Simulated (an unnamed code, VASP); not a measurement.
One calculation of Cd2S, two programs

```
CELL_PARAMETERS angstrom
3.96134 0.00000 0.00000
-1.98067 3.43062 0.00000
0.00000 0.00000 5.80738
ATOMIC_POSITIONS crystal
Cd 0.66667 0.33333 0.57713
Cd 0.33333 0.66667 0.93376
S 0.33333 0.66667 0.36627
```

Alike in both runs: functional PBE; k mesh 12 × 12 × 6; occupations gaussian, width 0.01 eV; no spin polarisation.

The unnamed code relaxed the structure, and its values are those at the end. VASP's run is a single point on that final structure, the one shown.

```csv
,VASP,unnamed code
version,VASP 6.6.1,unnamed code
potentials or method,"VASP PAW PBE potentials, release 64 (Cd, S)","scalar-relativistic, plane waves, PAW"
plane-wave cutoff (eV),520,420
valence electrons in the cell,30,46
```

VASP gave:

- gap on the k mesh at the Fermi level (eV): 0.12
- least direct gap on the mesh (eV): 0.37
- pressure (GPa): 0.3
- rms of the force components (eV/Å): 0.011

Question: Estimate the unnamed code's values.

Answer: gap on the k mesh at the Fermi level (eV): 0.12; least direct gap on the mesh (eV): 0.37; pressure (GPa): 0.0; rms of the force components (eV/Å): 0.000.

The functional is the same, so the differences come from potentials, cutoffs and numerics. VASP's potentials hold 30 valence electrons a cell and the unnamed code's 46, so a difference there can come from the potentials and not from the codes.

How long it took:

- unnamed code: 21 s of wall time on 1 thread of an AMD EPYC 9B45 (Zen 5), started by `dft run input.yaml --threads 1 --pin off --max-ram 2560MiB --backend cpu --events-out ev --progress --plain --runs-dir out`.

Each time is that of a single run on a shared host, so it is rough. The unnamed code's time covers its whole relaxation, of 4 steps. The unnamed code was a development build. These times show the scale of the cost.
